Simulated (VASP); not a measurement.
# Ge5W (P4/mmm) in VASP: further runs, part 2 of 2

VASP 6.6.1. Earlier steps stand in the parts before.

**4. Single point, PBE**

This run uses another cell than the first one, of 21.79 Å³/atom.

Input file INCAR:

```
ALGO = Normal ; EDIFF = 1E-7
ENCUT = 520 ; GGA = PE
ISIF = 2 ; ISMEAR = 0
LASPH = True ; LCHARG = False
LREAL = False ; LWAVE = False
NBANDS = 51 ; NELM = 60
PREC = Accurate ; SIGMA = 0.1
```

Input file KPOINTS:

```
k-points
0
Gamma
  4 4 6
```

Input file POSCAR:

```
Ge5W
1.0
    6.2982249726      0.0000000000      0.0000000000
    0.0000000000      6.2982249726      0.0000000000
    0.0000000000      0.0000000000      3.2956637725
Ge W
5 1
Direct
    0.0000000000      0.0000000000      0.0000000000
    0.3148464620      0.0000000000      0.5000000000
    0.6851535380      0.0000000000      0.5000000000
    0.0000000000      0.3148464620      0.5000000000
    0.0000000000      0.6851535380      0.5000000000
    0.5000000000      0.5000000000      0.5000000000
```

Potentials or basis: VASP PAW PBE potentials, release 64 (Ge_d, W_sv).

Started as:

```console
cat potpaw_PBE.64/Ge_d/POTCAR potpaw_PBE.64/W_sv/POTCAR > POTCAR
mpirun -np 1 vasp_std > vasp.out
```

OUTCAR:

```text
EDIFF = 1E-7
   ENCUT = 520
   GGA = PE
   ISIF = 2
   ISMEAR = 0
   LASPH = True
   LREAL = False
   NELM = 60
   PREC = Accurate

 ion  position               nearest neighbor table
   1  0.000  0.000  0.000-   2 2.58   3 2.58   4 2.58   5 2.58   2 2.58   3 2.58   4 2.58   5 2.58

   2  0.315  0.000  0.500-   3 2.33   1 2.58   1 2.58   5 2.80   4 2.80
   3  0.685  0.000  0.500-   2 2.33   1 2.58   1 2.58   5 2.80   4 2.80
   4  0.000  0.315  0.500-   5 2.33   1 2.58   1 2.58   2 2.80   3 2.80
   5  0.000  0.685  0.500-   4 2.33   1 2.58   1 2.58   2 2.80   3 2.80
   6  0.500  0.500  0.500-

  LATTYP: Found a simple tetragonal cell.
 ALAT       =     6.2982249726
 C/A-ratio  =     0.5232686649

  Lattice vectors:

 A1 = (   6.2982249726,   0.0000000000,   0.0000000000)
 A2 = (   0.0000000000,   6.2982249726,   0.0000000000)
 A3 = (   0.0000000000,   0.0000000000,   3.2956637725)

Analysis of symmetry for initial positions (statically):
=====================================================================
 Subroutine PRICEL returns:
 Original cell was already a primitive cell.

 Routine SETGRP: Setting up the symmetry group for a
 simple tetragonal supercell.

 Subroutine GETGRP returns: Found 16 space group operations
 (whereof 16 operations were pure point group operations)
 out of a pool of 16 trial point group operations.

The static configuration has the point symmetry D_4h.

Analysis of symmetry for dynamics (positions and initial velocities):
=====================================================================
 Subroutine PRICEL returns:
 Original cell was already a primitive cell.

 Routine SETGRP: Setting up the symmetry group for a
 simple tetragonal supercell.

 Subroutine GETGRP returns: Found 16 space group operations
 (whereof 16 operations were pure point group operations)
[... 128 lines left out ...]
     AMIX     =   0.40;   BMIX     =  1.00
     AMIX_MAG =   1.60;   BMIX_MAG =  1.00
  volume/ion in A,a.u.               =      21.79       147.04
  Fermi-wavevector in a.u.,A,eV,Ry     =   1.412673  2.669564 27.152382  1.995644
  Thomas-Fermi vector in A             =   2.534397
   LORBIT       =      0    0 simple, 1 ext, 2 COOP (PROOUT), +10 PAW based schemes
   GGA     = PE    functional components
   LHFCALC =     F    Hartree Fock is set to
   AEXX    =    0.0000 exact exchange contribution
   IVDW    =     0    specifies the selected vdW correction
   LEPSILON=     F    determine dielectric tensor
   LRPA    =     F    only Hartree local field effects (RPA)
 non-spin polarized calculation
 Gauss-broadening in eV      SIGMA  =   0.10
  energy-cutoff  :      520.00
  volume of cell :      130.73
 maximum number of plane-waves:      3568
 NGX is ok and might be reduce to    48

 number of electron      84.0000014 magnetization

 Free energy of the ion-electron system (eV)
  ---------------------------------------------------
  ext. energy  EPLUGINS =         0.00000000
  ---------------------------------------------------
  free energy    TOTEN  =       -27.38143576 eV

  energy without entropy =      -27.34254045  energy(sigma->0) =      -27.36198810

 E-fermi :   5.6414     XC(G=0): -10.6210

 val. band max:        5.6014839595   @ k =   0.5000   0.5000   0.3333
 cond. band min:       5.6466232538   @ k =   0.5000   0.2500   0.0000
 fundamental gap:      0.0451392943
 Fermi energy:         5.6413878327

 k-point     1 :       0.0000    0.0000    0.0000
  band No.  band energies     occupation
      1     -68.9823      2.00000
      2     -33.0959      2.00000
      3     -33.0959      2.00000
      4     -32.9482      2.00000
      5     -19.5152      2.00000
      6     -19.4085      2.00000
[... 1285 lines left out ...]
     50       8.1067      0.00000
     51       9.0464      0.00000

------------------------ aborting loop because EDIFF is reached ----------------------------------------

  FORCE on cell =-STRESS in cart. coord.  units (eV):
  Direction    XX          YY          ZZ          XY          YZ          ZX
  --------------------------------------------------------------------------------------
  -------------------------------------------------------------------------------------
  Total        0.1119792      0.1119792      0.0253584      0.0000000      0.0000000      0.0000000
  in kB        1.3723620      1.3723620      0.3107795      0.0000000      0.0000000      0.0000000
  external PRESSURE =       1.0185012 kB  Pullay stress =       0.0000000 kB

 VOLUME and BASIS-vectors are now :
 -----------------------------------------------------------------------------
  energy-cutoff  :      520.00
  volume of cell :      130.73
      direct lattice vectors                 reciprocal lattice vectors
     6.298224973  0.000000000  0.000000000     0.158774894  0.000000000  0.000000000
     0.000000000  6.298224973  0.000000000     0.000000000  0.158774894  0.000000000
     0.000000000  0.000000000  3.295663773     0.000000000  0.000000000  0.303429011

 POSITION                                       TOTAL-FORCE (eV/Angst)
 -----------------------------------------------------------------------------------
      0.00000      0.00000      0.00000        -0.000000      0.000000     -0.000000
      1.98297      0.00000      1.64783        -0.027594     -0.000000     -0.000000
      4.31525      0.00000      1.64783         0.027594      0.000000      0.000000
      0.00000      1.98297      1.64783         0.000000     -0.027594      0.000000
      0.00000      4.31525      1.64783        -0.000000      0.027594      0.000000
      3.14911      3.14911      1.64783        -0.000000      0.000000     -0.000000
 -----------------------------------------------------------------------------------
    total drift:                                0.000000      0.000000      0.000000

  FREE ENERGIE OF THE ION-ELECTRON SYSTEM (eV)
  ---------------------------------------------------
  free  energy   TOTEN  =       -27.3814357571 eV

  energy  without entropy=      -27.3425404469  energy(sigma->0) =      -27.36198810
```

stdout:

```text
POSCAR found type information on POSCAR GeW
 POSCAR found :  2 types and       6 ions
 scaLAPACK will be used
 LDA part: xc-table for (Slater+PW92), standard interpolation
 POSCAR, INCAR and KPOINTS ok, starting setup
 FFT: planning ... GRIDC
 FFT: planning ... GRID_SOFT
 FFT: planning ... GRID
 WAVECAR not read
 entering main loop
```

Wall time 100 s (1 thread of AMD EPYC 9R45 (Zen 5), shared host); peak memory 0.27 GiB.

Results:

```
Free energy            : -27.3814 eV
Pressure               : 0.1 GPa
Largest force          : 0.028 eV/Å
Band gap on the k mesh : zero (bands 42 and 43 overlap by 1.74 eV)
```

Forces in eV/Å, atoms in the order of the input:
```
Ge   0.000  0.000  0.000
Ge  -0.028  0.000  0.000
Ge   0.028  0.000  0.000
Ge   0.000 -0.028  0.000
Ge   0.000  0.028  0.000
W    0.000  0.000  0.000
```

Stress tensor (GPa, compression positive):
```
0.14 0.00 0.00
0.00 0.14 0.00
0.00 0.00 0.03
```

Caveat: spin-orbit coupling is left out, which moves the levels of the heavy elements.

**5. Relaxation of cell and atoms, PBE**

This run uses another cell than the first one, of 22.17 Å³/atom.

Input file INCAR:

```
SYSTEM = Ge5W
PREC = Accurate
ENCUT = 600
EDIFF = 1E-7
ISMEAR = 0
SIGMA = 0.1
LREAL = .FALSE.
LASPH = .TRUE.
NELM = 100
ALGO = Normal
ISIF = 3
LWAVE = .FALSE.
LCHARG = .FALSE.
GGA = PE
IBRION = 2
NSW = 90
EDIFFG = -0.04
```

Input file KPOINTS:

```
regular mesh
0
G
  4 4 6
  0 0 0
```

Input file POSCAR:

```
Ge5W
1.0
    6.2073492978      0.0000000000      0.0000000000
    0.0000000000      6.2073492978      0.0000000000
    0.0000000000      0.0000000000      3.4522153141
Ge W
5 1
Direct
    0.0000000000      0.0000000000      0.0000000000
    0.3117873954      0.0000000000      0.5000000000
    0.6882126046      0.0000000000      0.5000000000
    0.0000000000      0.3117873954      0.5000000000
    0.0000000000      0.6882126046      0.5000000000
    0.5000000000      0.5000000000      0.5000000000
```

Started as:

```console
cat potpaw_PBE.64/Ge_d/POTCAR potpaw_PBE.64/W_sv/POTCAR > POTCAR
mpirun -np 1 vasp_std > vasp.out
```

Wall time 8.6 min (1 thread of AMD EPYC 9R45 (Zen 5), shared host); peak memory 0.32 GiB.

Results (log left out):

```
Free energy                           : -27.3819 eV
Relaxed volume                        : 21.75 Å³/atom
Relaxed cell                          : a = 6.293 Å, b = 6.293 Å, c = 3.295 Å, α = 90.00°, β = 90.00°, γ = 90.00°
Space group after relaxing (to 0.1 Å) : P4/mmm (No. 123)
Energy gained by relaxing             : 6.6 meV/atom
Ionic steps                           : 5
Pressure after relaxing               : 0.2 GPa
Largest force after relaxing          : 0.014 eV/Å
Band gap on the k mesh                : zero (bands 42 and 43 overlap by 1.74 eV)
```

Forces in eV/Å, atoms in the order of the input:
```
Ge   0.000  0.000  0.000
Ge  -0.014  0.000  0.000
Ge   0.014  0.000  0.000
Ge   0.000 -0.014  0.000
Ge   0.000  0.014  0.000
W    0.000  0.000  0.000
```

Stress tensor (GPa, compression positive):
```
0.27 0.00 0.00
0.00 0.27 0.00
0.00 0.00 0.12
```

The path:
```csv
step,energy change (eV),largest force (eV/Å),pressure (GPa),volume (Å³)
1,0.0000,0.2925,-0.11,133.02
2,-0.0162,0.0679,-0.20,132.71
3,-0.0171,0.1703,-0.22,132.63
4,-0.0308,0.1037,-0.12,131.82
5,-0.0396,0.0136,0.22,130.50
```

Final structure:
```
Ge W
1.0
     6.29348    0.00000    0.00000
     0.00000    6.29348    0.00000
     0.00000    0.00000    3.29476
Ge W
5 1
Direct
  0.00000 0.00000 0.00000
  0.31477 0.00000 0.50000
  0.68523 0.00000 0.50000
  0.00000 0.31477 0.50000
  0.00000 0.68523 0.50000
  0.50000 0.50000 0.50000
```

Levels at points of the mesh, in eV from the Fermi level:
```tsv
k point	band 38	band 39	band 40	band 41	band 42	band 43	band 44	band 45	band 46	band 47
(0.00, 0.00, 0.00)	-1.71	-0.71	-0.24	-0.11	0.99	0.99	1.25	1.55	1.97	2.22
(0.50, 0.00, 0.00)	-1.68	-0.78	-0.54	0.08	1.01	1.06	1.56	1.91	2.34	2.49
(0.50, 0.50, 0.00)	-2.04	-1.71	-0.22	0.39	0.83	0.83	1.26	1.26	1.82	2.66
(0.00, 0.00, 0.50)	-2.61	-1.90	-1.78	-0.92	-0.92	0.01	0.01	0.32	0.34	1.84
(0.50, 0.00, 0.50)	-2.50	-2.15	-1.65	-1.17	-1.12	-0.45	-0.10	0.47	1.55	1.72
(0.50, 0.50, 0.50)	-2.19	-2.19	-1.14	-0.99	-0.74	-0.74	0.53	0.76	1.49	2.10
```

Caveat: spin-orbit coupling is left out, which moves the levels of the heavy elements.

**6. The runs side by side**

```csv
task,cell,k mesh,cutoff (eV),gap on the mesh (eV),pressure (GPa),largest force (eV/Å)
single point,"a = 4.582, b = 4.582, c = 5.623 Å, 6 atoms, atomic positions A",4 × 4 × 4,520,none,91.1,20.36
single point,"a = 6.207, b = 6.207, c = 3.452 Å, 6 atoms, atomic positions B",4 × 4 × 4,520,none,0.0,0.01
single point,"a = 6.298, b = 6.298, c = 3.296 Å, 6 atoms, atomic positions C",4 × 4 × 6,520,none,0.1,0.03
relaxation of cell and atoms,"relaxed from a = 6.207, b = 6.207, c = 3.452 Å, 6 atoms, atomic positions B",4 × 4 × 6,600,none,0.2,0.01
```

Alike in all rows: level PBE; potentials or basis VASP PAW PBE potentials, release 64 (Ge_d, W_sv); no spin polarisation; smearing gaussian 0.1 eV.

Caveats: some runs use coarse meshes; spin-orbit coupling is left out, which moves the levels of the heavy elements; the stress differs along the axes, from -2 to 138 GPa (at least some runs); forces of over 1 eV/Å act on the atoms, so gaps and moduli don't describe the material at rest (at least some runs).

Total energies depend on the potentials used, so only differences within one code and one set of settings carry meaning.

The gap in the log of VASP goes by the Fermi energy; the results here count the filled bands.